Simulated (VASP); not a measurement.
Runs of VASP 6.6.1 on Sn2PW3. The structure is that of space group P6/mmm (No. 191), or close to it. The cells are those of the table. The cell was generated, and may not be a known phase.

```tsv
task	cell	k mesh	cutoff (eV)	gap on the mesh (eV)	pressure (GPa)	relaxed volume (Å³/atom)
single point	a = 6.307, b = 6.307, c = 3.571 Å, angles 90.0, 90.0, 120.0°, 6 atoms	3 × 3 × 6	520	none	17.4	-
single point	a = 5.383, b = 5.383, c = 4.897 Å, angles 90.0, 90.0, 120.0°, 6 atoms	3 × 3 × 6	520	none	(b)	-
relaxation of cell and atoms	relaxed from a = 6.307, b = 6.307, c = 3.571 Å, angles 90.0, 90.0, 120.0°, 6 atoms	3 × 3 × 6	600	none	0.0	20.47
single point	a = 5.372, b = 5.372, c = 4.891 Å, angles 90.0, 90.0, 120.0°, 6 atoms	6 × 6 × 4	520	none	0.1	-
relaxation of cell and atoms	relaxed from a = 5.383, b = 5.383, c = 4.897 Å, angles 90.0, 90.0, 120.0°, 6 atoms	6 × 6 × 4	600	none	0.0	(a)
```

Alike in all rows: level PBE; potentials or basis VASP PAW PBE potentials, release 64 (Sn_d, P, W_sv); no spin polarisation; smearing gaussian 0.1 eV.

Question: Fill in the values left out.

Answer: (a) 20.39; (b) -0.1.

Caveats: some runs use coarse meshes; spin-orbit coupling is left out, which moves the levels of the heavy elements; a cell axis changed by over 15 % at a fixed basis, so the end point is rough (at least some runs).

A k mesh can miss the band edges, and the runs leave out spin-orbit coupling on Sn, W.

A gap of «none» marks levels without a gap at the run's occupations.

Wall-clock times with 6 atoms in the input: PBE single point (3 runs), 51 to 77 s each; PBE cell relaxation (2 runs), 4.4 to 11 min each. They ran on one MPI rank of Intel Xeon Platinum 8488C (Sapphire Rapids). Launch command: `mpirun -np 1 vasp_std > vasp.out`. Each time covers all that its run computed. The hosts were shared, so the times are rough.
